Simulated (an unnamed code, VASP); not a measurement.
**Two plane-wave programs on NbSi**

```
CELL_PARAMETERS angstrom
0.00000 2.57365 2.57365
2.57365 0.00000 2.57365
2.57365 2.57365 0.00000
ATOMIC_POSITIONS crystal
Nb 0.00000 0.00000 0.00000
Si 0.50000 0.50000 0.50000
```

Alike in both runs: functional PBE; k mesh 14 × 14 × 14; occupations fermi-dirac, width 0.05 eV; no spin polarisation.

The unnamed code relaxed the structure, and its values are those at the end. VASP's run is a single point on that final structure, the one shown.

```csv
,VASP,unnamed code
version,VASP 6.6.1,unnamed code
potentials or method,"VASP PAW PBE potentials, release 64 (Nb_sv, Si)","PAW with the unnamed code's default frozen-core files, scalar-relativistic"
plane-wave cutoff (eV),520,420
valence electrons in the cell,17,17
```

```tsv
	VASP	unnamed code	unnamed code less VASP
pressure (GPa)	-0.2	0.0	+0.19
```

The functional is the same, so the differences come from potentials, cutoffs and numerics.
